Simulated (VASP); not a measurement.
Set up this calculation in VASP 6.6.1, as the native input.

```
Task                   : single point
Functional             : PBE
Potentials or basis    : VASP PAW PBE potentials, release 64 (C, B)
Cutoff                 : 520 eV
k mesh                 : 14 × 14 × 5
Occupations            : fermi-dirac, width 0.02 eV
Spin                   : no spin polarisation
Dipole correction      : no
Further INCAR settings : ALGO = Normal; EDIFF = 1e-06; NBANDS = 20
```

The structure of BC5 lies in POSCAR:

```
BC5
1.0
    2.5257762556      0.0000000000      0.0000000000
   -1.2628881278      2.1873864017      0.0000000000
    0.0000000000      0.0000000000      6.3350095801
C B
5 1
Direct
    0.0000000000      0.0000000000      0.8989420000
    0.6666666667      0.3333333333      0.5813640000
    0.0000000000      0.0000000000      0.6645630000
    0.6666666667      0.3333333333      0.3390330000
    0.3333333333      0.6666666667      0.2595110000
    0.3333333333      0.6666666667      0.0075860000
```

The input as run:

INCAR

```
SYSTEM = BC5
PREC = Accurate
ENCUT = 520
EDIFF = 1E-6
ISMEAR = -1
SIGMA = 0.02
LREAL = .FALSE.
LASPH = .TRUE.
NELM = 100
ALGO = Normal
ISIF = 2
LWAVE = .FALSE.
LCHARG = .FALSE.
GGA = PE
NBANDS = 20
```

KPOINTS

```
regular mesh
0
G
  14 14 5
  0 0 0
```

Potentials or basis: VASP PAW PBE potentials, release 64 (C, B).

Command:

```console
$ cat potpaw_PBE.64/C/POTCAR potpaw_PBE.64/B/POTCAR > POTCAR
$ mpirun -np 1 vasp_std > vasp.out
```

It gave:

The pressure is 12.2 GPa. The largest force is 0.207 eV/Å. The band gap on the k mesh is zero (an odd number of electrons rules out a gap without spin polarisation).

Caveat: the cell stands under pressure; an odd number of electrons without spin polarisation forces a metal; a magnetic or distorted state may lie lower.

Wall time 35 s on 1 thread of Intel(R) Xeon(R) Platinum 8559C (Emerald Rapids), on a shared host, peak memory 0.18 GiB.
